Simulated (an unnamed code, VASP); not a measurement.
TiO2 in VASP and in the unnamed code

```
CELL_PARAMETERS angstrom
2.75569 -2.75576 -0.02056
2.75569 2.75576 -0.02056
-2.71830 0.00000 5.01250
ATOMIC_POSITIONS crystal
Ti 0.12501 0.87499 0.25000
Ti 0.87499 0.12501 0.75000
O 0.32102 0.07104 0.64205
O 0.67898 0.92896 0.35795
O 0.92896 0.67898 0.85795
O 0.07104 0.32102 0.14205
```

Alike in both runs: task single point; functional PBE; k mesh 6 × 6 × 6; occupations gaussian, width 0.05 eV; no spin polarisation; Hubbard terms Ti d U = 4.0 eV.

|  | VASP | unnamed code |
| --- | --- | --- |
| version | VASP 6.6.1 | unnamed code |
| potentials or method | VASP PAW PBE potentials, release 64 (Ti_sv, O) | scalar-relativistic, plane waves, PAW |
| plane-wave cutoff (eV) | 520 | 520 |
| valence electrons in the cell | 48 | 48 |

```csv
,VASP,unnamed code,unnamed code less VASP
gap on the k mesh at the Fermi level (eV),2.65,2.65,+0.007
least direct gap on the mesh (eV),2.84,2.83,-0.012
pressure (GPa),-2.4,-5.9,-3.48
"traceless stress, the component that is largest in VASP (GPa)",7.30,6.76,-0.538
rms of the force components (eV/Å),0.603,0.506,-0.0970
```

The programs project onto different local orbitals, so the same U acts differently, and such runs can settle in different states. Atom by atom the forces differ by 0.097 eV/Å (rms over components).

How long it took:

|  | VASP | unnamed code |
| --- | --- | --- |
| wall time | not given | 8.8 s |
| run on | 1 core | 4 threads |
| processor | AMD EPYC 9R45 (Zen 5) | Arm Neoverse N1 |
| launch command | `mpirun -np 1 vasp_std > vasp.out` | `dft run input.yaml --threads 4 --pin off --max-ram 8192MiB --backend cpu --events-out ev --progress --plain --runs-dir out` |

Each time is that of a single run on a host shared with other jobs, which can slow it. A time includes anything else that the run computed. The unnamed code was a development build.
